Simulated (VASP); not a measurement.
Wanted: the native input for a VASP 6.6.1 run.

```yaml
Task: single point
Functional: PBEsol
Potentials_or_basis: VASP PAW PBE potentials, release 64 (Cd, Si, P)
Cutoff: 520 eV
k_mesh: 2 × 2 × 2, shifted
Occupations: gaussian, width 0.05 eV
Spin: no spin polarisation
Dipole_correction: no
Further_INCAR_settings: LREAL = Auto; ALGO = Normal; EDIFF = 1e-07; NBANDS = 68
```

The structure of Cd4Si5P8 (a cell with a defect) lies in POSCAR:

```
Cd4Si5P8
1.0
    5.6447280000     -0.0000310000     -0.0000140000
   -0.0000310000      5.6447280000     -0.0000140000
   -0.0000250000     -0.0000250000     10.5006290000
Cd Si P
4 5 8
Direct
    0.9815110000      0.0303850000      0.0028990000
    0.0162090000      0.4969770000      0.2583700000
    0.5193760000      0.9831630000      0.7486470000
    0.4667570000      0.5368360000      0.5038430000
    0.9954060000      0.0053940000      0.4956890000
    0.5050750000      0.9997300000      0.2454960000
    0.5185210000      0.5176290000      0.9907670000
    0.9843470000      0.4642960000      0.7520640000
    0.9018310000      0.6633370000      0.3705780000
    0.2567340000      0.2404530000      0.1216170000
    0.2032180000      0.2671220000      0.6270160000
    0.7048110000      0.7377490000      0.1068650000
    0.7391270000      0.2117050000      0.3988450000
    0.2593390000      0.7684670000      0.3831860000
    0.2325270000      0.6966610000      0.8669910000
    0.7677510000      0.7274300000      0.6059900000
    0.7450400000      0.2825600000      0.8757740000
```

These files were run (other wordings do the same):

INCAR

```
PREC = Accurate ; ENCUT = 520
EDIFF = 1E-7 ; ISMEAR = 0
SIGMA = 0.05 ; LREAL = Auto
LASPH = T ; NELM = 100
ALGO = Normal ; ISIF = 2
LWAVE = F ; LCHARG = F
GGA = PS ; NBANDS = 68
```

KPOINTS

```
Automatic mesh
0
Gamma
  2 2 2
  0.5 0.5 0.5
```

Potentials or basis: VASP PAW PBE potentials, release 64 (Cd, Si, P).

Run with:

```sh
$ cat potpaw_PBE.64/Cd/POTCAR potpaw_PBE.64/Si/POTCAR potpaw_PBE.64/P/POTCAR > POTCAR
$ mpirun -np 1 vasp_std > vasp.out
```

Results of the run:

| Item | Value |
| --- | --- |
| Pressure | 16.2 GPa |
| Largest force | 34.006 eV/Å |
| Band gap on the k mesh | zero (bands 54 and 55 overlap by 0.08 eV) |

Caveat: the k points lie up to 0.56 Å⁻¹ apart; atoms lie so close that the PAW spheres overlap strongly, which falsifies energies and pressures; the PAW data sets were made with another functional, which shifts forces and pressure a little.

Wall time 3 min on 1 thread of Intel Xeon 8481C (shared host), peak memory 0.37 GiB.
